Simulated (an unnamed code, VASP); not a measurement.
## CaSe: VASP beside the unnamed code

File INCAR:

```
PREC = Accurate
ENCUT = 520
EDIFF = 1E-7
ISMEAR = 0
SIGMA = 0.05
LREAL = F
LASPH = T
NELM = 80
ALGO = Normal
ISIF = 2
LWAVE = F
LCHARG = F
NBANDS = 15
```

Contents of KPOINTS:

```
regular mesh
0
Gamma
  10 10 10
```

File POSCAR:

```
CaSe
1.0
    0.0000000000      2.8635638290      3.1499202119
    2.8635638290      0.0000000000      3.1499202119
    2.8635638290      2.8635638290      0.0000000000
Ca Se
1 1
Direct
    0.0000000000      0.0000000000      0.0000000000
    0.5000000000      0.5000000000      0.5000000000
```

Input for the unnamed code:

```yaml
crystal:
  lattice:
    - [0.0, 2.863563829, 3.1499202119]
    - [2.863563829, 0.0, 3.1499202119]
    - [2.863563829, 2.863563829, 0.0]
  atoms:
    - { symbol: Ca, position: [0.0, 0.0, 0.0] }
    - { symbol: Se, position: [0.5, 0.5, 0.5] }
basis:
  ecutwfc: 420
kpoints:
  mp_grid: { grid: [10, 10, 10] }
hamiltonian:
  xc: lda
scf:
  occupations: { method: gaussian, width: 0.05 }
output:
  forces: true
  stress: true
  eigenvalues: true
```

Alike in both runs: task single point; functional LDA; k mesh 10 × 10 × 10; occupations gaussian, width 0.05 eV; no spin polarisation.

|  | VASP | unnamed code |
| --- | --- | --- |
| version | VASP 6.6.1 | unnamed code |
| potentials or method | VASP PAW LDA potentials, release 64 (Ca_sv, Se) | scalar-relativistic, plane waves, PAW |
| plane-wave cutoff (eV) | 520 | 420 |
| valence electrons in the cell | 16 | 26 |

|  | VASP | unnamed code | unnamed code less VASP |
| --- | --- | --- | --- |
| gap on the k mesh at the Fermi level (eV) | 1.85 | 1.87 | +0.019 |
| least direct gap on the mesh (eV) | 2.60 | 2.62 | +0.017 |
| pressure (GPa) | -1.8 | -2.1 | -0.24 |
| traceless stress, the component that is largest in VASP (GPa) | -4.61 | -4.49 | +0.124 |

LDA's correlation is that of Perdew and Zunger in VASP and of Perdew and Wang (1992) in the unnamed code. VASP's potentials hold 16 valence electrons a cell and the unnamed code's 26, so a difference there can come from the potentials and not from the codes.

Time and hardware:

|  | VASP | unnamed code |
| --- | --- | --- |
| wall time | not given | 2.8 s |
| run on | 1 core | 1 thread |
| processor | Intel Xeon 6975P-C (Granite Rapids) | not recorded |
| launch command | `mpirun -np 1 vasp_std > vasp.out` | `dft run input.yaml --threads 1 --pin off --max-ram 1228MiB --backend cpu --events-out ev --progress --plain --runs-dir out` |

Each run was timed once on a host shared with other jobs, which can slow it. A time includes anything else that the run computed. The unnamed code was a development build.
